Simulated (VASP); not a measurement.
# CmSb (R-3m) in VASP: single point with PBEsol

Aim: the single point of CmSb with PBEsol.

Everything below comes from runs of VASP 6.6.1. Logs are shortened: lines on timing, memory, paths and dates and some standing lists are left out, and cuts for length are marked.

### Step 1. The cell of the first run

Symmetry: R-3m, No. 166, trigonal system. The conventional cell has a = 4.380 Å, b = 4.380 Å, c = 10.767 Å, α = 90.00°, β = 90.00°, γ = 120.00°. Cm (site symmetry -3m) has 6 Sb at 3.10 Å within 4.1 Å. Within 4.1 Å of Sb (site symmetry -3m) lie 6 Cm at 3.10 Å.

### Step 2. Single point, PBEsol, collinear spin

The input, INCAR:

```
ALGO = Normal
EDIFF = 1E-7
ENCUT = 520
GGA = PS
ISIF = 2
ISMEAR = 0
ISPIN = 2
LASPH = True
LCHARG = True
LELF = True
LMAXMIX = 6
LORBIT = 11
LREAL = False
LVHAR = True
LWAVE = False
MAGMOM = 7.42 0
NBANDS = 22
NELM = 150
PREC = Accurate
SIGMA = 0.05
```

The input, KPOINTS:

```
k-points
0
Gamma
  8 8 8
```

The input, POSCAR:

```
CmSb
1.0
    2.1898171310      1.2642915101      3.5890705168
   -2.1898171310      1.2642915101      3.5890705168
    0.0000000000     -2.5285830201      3.5890705168
Cm Sb
1 1
Direct
    0.5000000000      0.5000000000      0.5000000000
    0.0000000000      0.0000000000      0.0000000000
```

Potentials or basis: VASP PAW PBE potentials, release 64 (Cm, Sb).

Started as:

```console
cat potpaw_PBE.64/Cm/POTCAR potpaw_PBE.64/Sb/POTCAR > POTCAR
mpirun -np 1 vasp_std > vasp.out
```

OUTCAR:

```text
EDIFF = 1E-7
   ENCUT = 520
   GGA = PS
   ISIF = 2
   ISMEAR = 0
   ISPIN = 2
   LASPH = True
   LORBIT = 11
   LREAL = False
   NELM = 150
   PREC = Accurate

 ion  position               nearest neighbor table
   1  0.500  0.500  0.500-   2 3.10   2 3.10   2 3.10   2 3.10   2 3.10   2 3.10
   2  0.000  0.000  0.000-   1 3.10   1 3.10   1 3.10   1 3.10   1 3.10   1 3.10

  LATTYP: Found a trigonal (rhomboedric) cell.
 ALAT       =     4.3903484217
 COS(alpha) =     0.5024374116

  Lattice vectors:

 A1 = (   2.1898171310,   1.2642915101,   3.5890705168)
 A2 = (  -2.1898171310,   1.2642915101,   3.5890705168)
 A3 = (   0.0000000000,  -2.5285830201,   3.5890705168)

Analysis of symmetry for initial positions (statically):
=====================================================================
 Subroutine PRICEL returns:
 Original cell was already a primitive cell.

 Routine SETGRP: Setting up the symmetry group for a
 trigonal (rhombohedral) supercell.

 Subroutine GETGRP returns: Found 12 space group operations
 (whereof 12 operations were pure point group operations)
 out of a pool of 12 trial point group operations.

The static configuration has the point symmetry D_3d.

Analysis of symmetry for dynamics (positions and initial velocities):
=====================================================================
 Subroutine PRICEL returns:
 Original cell was already a primitive cell.

 Routine SETGRP: Setting up the symmetry group for a
 trigonal (rhombohedral) supercell.

 Subroutine GETGRP returns: Found 12 space group operations
 (whereof 12 operations were pure point group operations)
 out of a pool of 12 trial point group operations.

The dynamic configuration has the point symmetry D_3d.

Analysis of structural, dynamic, and magnetic symmetry:
=====================================================================
 Subroutine PRICEL returns:
 Original cell was already a primitive cell.

 Routine SETGRP: Setting up the symmetry group for a
 trigonal (rhombohedral) supercell.

 Subroutine GETGRP returns: Found 12 space group operations
 (whereof 12 operations were pure point group operations)
 out of a pool of 12 trial point group operations.

The overall configuration has the point symmetry D_3d.

 Subroutine INISYM returns: Found 12 space group operations
 (whereof 12 operations are pure point group operations),
 and found     1 'primitive' translations

----------------------------------------------------------------------------------------

                                     Primitive cell

  volume of cell :      59.6195

  direct lattice vectors                    reciprocal lattice vectors
     2.189817131  1.264291510  3.589070517     0.228329568  0.131826138  0.092874557
    -2.189817131  1.264291510  3.589070517    -0.228329568  0.131826138  0.092874557
     0.000000000 -2.528583020  3.589070517     0.000000000 -0.263652275  0.092874557

  length of vectors
     4.390348422  4.390348422  4.390348422     0.279532119  0.279532119  0.279532119

  position of ions in fractional coordinates (direct lattice)
     0.500000000  0.500000000  0.500000000
     0.000000000  0.000000000  0.000000000

  ion indices of the primitive-cell ions
   primitive index   ion index
                 1           1
                 2           2

----------------------------------------------------------------------------------------

 KPOINTS: k-points

Automatic generation of k-mesh.
 Grid dimensions read from file:
 generate k-points for:    8    8    8

 Generating k-lattice:

  Cartesian coordinates                     Fractional coordinates (reciprocal lattice)
     0.028541196  0.016478267  0.011609320     0.125000000 -0.000000000  0.000000000
    -0.028541196  0.016478267  0.011609320    -0.000000000  0.125000000  0.000000000
     0.000000000 -0.032956534  0.011609320     0.000000000  0.000000000  0.125000000

  Length of vectors
     0.034941515  0.034941515  0.034941515

  Shift w.r.t. Gamma in fractional coordinates (k-lattice)
     0.000000000  0.000000000  0.000000000

 Subroutine IBZKPT returns following result:
 ===========================================

 Found     65 irreducible k-points:

 Following reciprocal coordinates:
            Coordinates               Weight
  0.000000  0.000000  0.000000      1.000000
  0.125000  0.000000  0.000000      6.000000
  0.250000  0.000000  0.000000      6.000000
  0.375000  0.000000  0.000000      6.000000
  0.500000  0.000000  0.000000      3.000000
  0.125000  0.125000  0.000000      6.000000
[... 16 lines left out ...]
  0.250000  0.125000  0.125000      6.000000
  0.375000  0.125000  0.125000      6.000000
 [... further k-points ...]
   k-points           NKPTS =     65   k-points in BZ     NKDIM =     65   number of bands    NBANDS=     22
   number of dos      NEDOS =    301   number of ions     NIONS =      2
   total plane-waves  NPLWV =  46656
   dimension x,y,z NGX =    36 NGY =   36 NGZ =   36
   dimension x,y,z NGXF=    72 NGYF=   72 NGZF=   72
   ions per type =               1   1
   NGX,Y,Z   is equivalent  to a cutoff of  13.63, 13.63, 13.63 a.u.
   NGXF,Y,Z  is equivalent  to a cutoff of  27.26, 27.26, 27.26 a.u.
 SYSTEM =  unknown system
   PREC   = accura    normal or accurate (medium, high low for compatibility)
   ISTART =      0    job   : 0-new  1-cont  2-samecut
   ICHARG =      2    charge: 1-file 2-atom 10-const
   ISPIN  =      2    spin polarized calculation?
   LNONCOLLINEAR =      F non collinear calculations
   LSORBIT =      F    spin-orbit coupling
   LASPH  =      T    aspherical Exc in radial PAW
   ENCUT  =  520.0 eV  38.22 Ry    6.18 a.u.   8.16  8.16  8.16*2*pi/ulx,y,z
   NELM   =    150;   NELMIN=  2; NELMDL= -5     # of ELM steps
   EDIFF  = 0.1E-06   stopping-criterion for ELM
   LREAL  =      F    real-space projection
   EDIFFG = 0.1E-05   stopping-criterion for IOM
   NSW    =      0    number of steps for IOM
   IBRION =     -1    ionic relax: 0-MD 1-quasi-New 2-CG
   NFREE  =      0    steps in history (QN), initial steepest desc. (CG)
   ISIF   =      2    stress and relaxation
   ISYM   =      2    0-nonsym 1-usesym 2-fastsym
   POTIM  = 0.5000    time-step for ionic-motion
   TEBEG  =    0.0;   TEEND  =   0.0 temperature during run
   PSTRESS=    0.0 pullay stress
   NELECT =      23.0000    total number of electrons
   NUPDOWN=      -1.0000    fix difference up-down
   EMIN   =  10.00;   EMAX   =-10.00  energy-range for DOS
[... 5 lines left out ...]
     AMIX     =   0.40;   BMIX     =  1.00
     AMIX_MAG =   1.60;   BMIX_MAG =  1.00
  volume/ion in A,a.u.               =      29.81       201.17
  Fermi-wavevector in a.u.,A,eV,Ry     =   1.191758  2.252096 19.324173  1.420287
  Thomas-Fermi vector in A             =   2.327812
   LORBIT       =     11    0 simple, 1 ext, 2 COOP (PROOUT), +10 PAW based schemes
   GGA     = PS    functional components
   LHFCALC =     F    Hartree Fock is set to
   AEXX    =    0.0000 exact exchange contribution
   IVDW    =     0    specifies the selected vdW correction
   LEPSILON=     F    determine dielectric tensor
   LRPA    =     F    only Hartree local field effects (RPA)
 spin polarized calculation
 Gauss-broadening in eV      SIGMA  =   0.05
  energy-cutoff  :      520.00
  volume of cell :       59.62
 maximum number of plane-waves:      1639
 NGX is ok and might be reduce to    36
   NGX = 17   NGY = 17   NGZ = 17

 number of electron      23.0000000 magnetization       6.9647967

 Free energy of the ion-electron system (eV)
  ---------------------------------------------------
  ext. energy  EPLUGINS =         0.00000000
  ---------------------------------------------------
  free energy    TOTEN  =       -24.55975872 eV

  energy without entropy =      -24.55922111  energy(sigma->0) =      -24.55948991

 E-fermi :   8.1064     XC(G=0): -10.4304

 val. band max:        8.0932861754   @ k =   0.1250   0.0000   0.0000
 cond. band min:       8.1121874093   @ k =   0.1250   0.1250   0.1250
 fundamental gap:      0.0189012339
 Fermi energy:         8.1063630168

 spin component 1

 k-point     1 :       0.0000    0.0000    0.0000
  band No.  band energies     occupation
      1     -43.9614      1.00000
      2     -13.7311      1.00000
      3     -13.7292      1.00000
      4     -13.7292      1.00000
      5      -2.0564      1.00000
      6       5.0432      1.00000
[... 14 lines left out ...]
     21      11.3372      0.00000
     22      14.7931      0.00000

 k-point     2 :       0.1250    0.0000    0.0000
  band No.  band energies     occupation
      1     -43.9610      1.00000
      2     -13.7595      1.00000
      3     -13.7321      1.00000
      4     -13.7306      1.00000
      5      -1.8491      1.00000
      6       4.9785      1.00000
[... 14 lines left out ...]
     21      12.6521      0.00000
     22      15.3479      0.00000

 k-point     3 :       0.2500    0.0000    0.0000
  band No.  band energies     occupation
      1     -43.9600      1.00000
      2     -13.8309      1.00000
      3     -13.7352      1.00000
      4     -13.7339      1.00000
      5      -1.2839      1.00000
      6       4.6672      1.00000
[... 14 lines left out ...]
     21      14.3146      0.00000
     22      15.9557      0.00000
[... 476 lines left out ...]
 k-point    23 :       0.2500    0.1250    0.1250
  band No.  band energies     occupation
      1     -43.9604      1.00000
      2     -13.7931      1.00000
      3     -13.7491      1.00000
      4     -13.7272      1.00000
      5      -1.5360      1.00000
      6       4.8428      1.00000
[... 14 lines left out ...]
     21      14.1070      0.00000
     22      16.0941      0.00000

 k-point    24 :       0.3750    0.1250    0.1250
  band No.  band energies     occupation
      1     -43.9595      1.00000
      2     -13.8534      1.00000
      3     -13.7623      1.00000
      4     -13.7307      1.00000
      5      -0.9512      1.00000
      6       4.4027      1.00000
[... 14 lines left out ...]
     21      14.9500      0.00000
     22      16.6238      0.00000

 [... further k-points ...]

 spin component 2

 k-point     1 :       0.0000    0.0000    0.0000
  band No.  band energies     occupation
      1     -40.3209      1.00000
      2     -11.0742      1.00000
      3     -11.0717      1.00000
      4     -11.0717      1.00000
      5      -1.9521      1.00000
      6       7.6340      1.00000
[... 14 lines left out ...]
     21      11.7975      0.00000
     22      15.3785      0.00000

 k-point     2 :       0.1250    0.0000    0.0000
  band No.  band energies     occupation
      1     -40.3203      1.00000
      2     -11.1182      1.00000
      3     -11.0754      1.00000
      4     -11.0733      1.00000
      5      -1.7347      1.00000
      6       6.9774      1.00000
[... 14 lines left out ...]
     21      13.0797      0.00000
     22      15.9545      0.00000

 k-point     3 :       0.2500    0.0000    0.0000
  band No.  band energies     occupation
      1     -40.3190      1.00000
      2     -11.2260      1.00000
      3     -11.0789      1.00000
      4     -11.0772      1.00000
      5      -1.1505      1.00000
      6       5.5705      1.00000
[... 14 lines left out ...]
     21      14.7757      0.00000
     22      16.7744      0.00000
[... 476 lines left out ...]
 k-point    23 :       0.2500    0.1250    0.1250
  band No.  band energies     occupation
      1     -40.3195      1.00000
      2     -11.1695      1.00000
      3     -11.0996      1.00000
      4     -11.0678      1.00000
      5      -1.4107      1.00000
      6       6.1110      1.00000
[... 14 lines left out ...]
     21      14.5542      0.00000
     22      16.7736      0.00000

 k-point    24 :       0.3750    0.1250    0.1250
  band No.  band energies     occupation
      1     -40.3182      1.00000
      2     -11.2592      1.00000
      3     -11.1178      1.00000
      4     -11.0718      1.00000
      5      -0.8182      1.00000
      6       4.9915      1.00000
[... 14 lines left out ...]
     21      15.7375      0.00000
     22      17.3874      0.00000

 [... further k-points ...]

------------------------ aborting loop because EDIFF is reached ----------------------------------------

  FORCE on cell =-STRESS in cart. coord.  units (eV):
  Direction    XX          YY          ZZ          XY          YZ          ZX
  --------------------------------------------------------------------------------------
  -------------------------------------------------------------------------------------
  Total       -0.1452259     -0.1452259     -0.1874198     -0.0000000     -0.0000000      0.0000000
  in kB       -3.9027107     -3.9027107     -5.0366033     -0.0000000     -0.0000000      0.0000000
  external PRESSURE =      -4.2806749 kB  Pullay stress =       0.0000000 kB

 VOLUME and BASIS-vectors are now :
 -----------------------------------------------------------------------------
  energy-cutoff  :      520.00
  volume of cell :       59.62
      direct lattice vectors                 reciprocal lattice vectors
     2.189817131  1.264291510  3.589070517     0.228329568  0.131826138  0.092874557
    -2.189817131  1.264291510  3.589070517    -0.228329568  0.131826138  0.092874557
     0.000000000 -2.528583020  3.589070517     0.000000000 -0.263652275  0.092874557

 POSITION                                       TOTAL-FORCE (eV/Angst)
 -----------------------------------------------------------------------------------
      0.00000      0.00000      5.38361         0.000000     -0.000000     -0.000000
      0.00000      0.00000      0.00000        -0.000000      0.000000      0.000000
 -----------------------------------------------------------------------------------
    total drift:                               -0.000000     -0.000000      0.000000

  FREE ENERGIE OF THE ION-ELECTRON SYSTEM (eV)
  ---------------------------------------------------
  free  energy   TOTEN  =       -24.5597587181 eV

  energy  without entropy=      -24.5592211056  energy(sigma->0) =      -24.55948991

 total charge

# of ion       s       p       d       f       tot
--------------------------------------------------
    1        2.158   6.221   0.746   6.993  16.118
    2        1.122   1.439   0.018   0.000   2.579
--------------------------------------------------
tot          3.280   7.660   0.764   6.993  18.697

 magnetization (x)

# of ion       s       p       d       f       tot
--------------------------------------------------
    1        0.019  -0.105   0.159   6.658   6.731
    2       -0.012  -0.073   0.007   0.000  -0.078
--------------------------------------------------
tot          0.007  -0.179   0.166   6.658   6.653
```

It took 12 min on 1 thread of Intel Xeon Platinum 8259CL at 2.50GHz (Skylake/Cascade Lake), shared host; peak memory 0.38 GiB.

Results:

- Free energy: -24.5598 eV
- Pressure: -0.4 GPa
- Band gap on the k mesh: zero (filled and empty bands overlap)
- Net moment: 6.96 μB per cell
- Site moments: Cm +6.73; Sb -0.08 μB
- Valence electrons inside the program's atomic spheres: Cm 16.12; Sb 2.58

Levels at points of the mesh, in eV from the Fermi level:
Spin up:
```
           k point  band 11  band 12  band 13  band 14  band 15  band 16  band 17  band 18  band 19  band 20
(0.00, 0.00, 0.00)    -2.66    -2.66     0.75     0.78     0.78     1.37     1.39     1.39     1.66     1.66
(0.50, 0.00, 0.00)    -2.71    -2.65    -2.64    -2.17    -2.15     3.05     3.09     3.10     3.76     6.81
(0.50, 0.50, 0.00)    -2.74    -2.68    -2.46    -0.96    -0.04    -0.02     1.94     2.76     4.03     4.03
(0.50, 0.50, 0.50)    -2.71    -2.65    -2.64    -2.14    -2.14     3.06     3.07     3.07     3.78     6.85
```
Spin down:
| k point | band 4 | band 5 | band 6 | band 7 | band 8 | band 9 | band 10 | band 11 | band 12 | band 13 |
| --- | --- | --- | --- | --- | --- | --- | --- | --- | --- | --- |
| (0.00, 0.00, 0.00) | -19.18 | -10.06 | -0.47 | -0.46 | -0.46 | 0.76 | 1.16 | 1.16 | 1.16 | 1.62 |
| (0.50, 0.00, 0.00) | -19.19 | -8.13 | -4.41 | -1.83 | -1.81 | 0.70 | 0.86 | 0.86 | 1.05 | 1.05 |
| (0.50, 0.50, 0.00) | -19.27 | -8.92 | -2.13 | -0.83 | -0.82 | -0.27 | 0.92 | 0.94 | 1.00 | 1.00 |
| (0.50, 0.50, 0.50) | -19.19 | -8.14 | -4.41 | -1.79 | -1.79 | 0.70 | 0.87 | 0.87 | 1.05 | 1.05 |

Caveat: the magnetic or orbital state may not be the lowest; the PAW data sets were made with another functional, which shifts forces and pressure a little; spin-orbit coupling is left out, which moves the levels of the heavy elements.
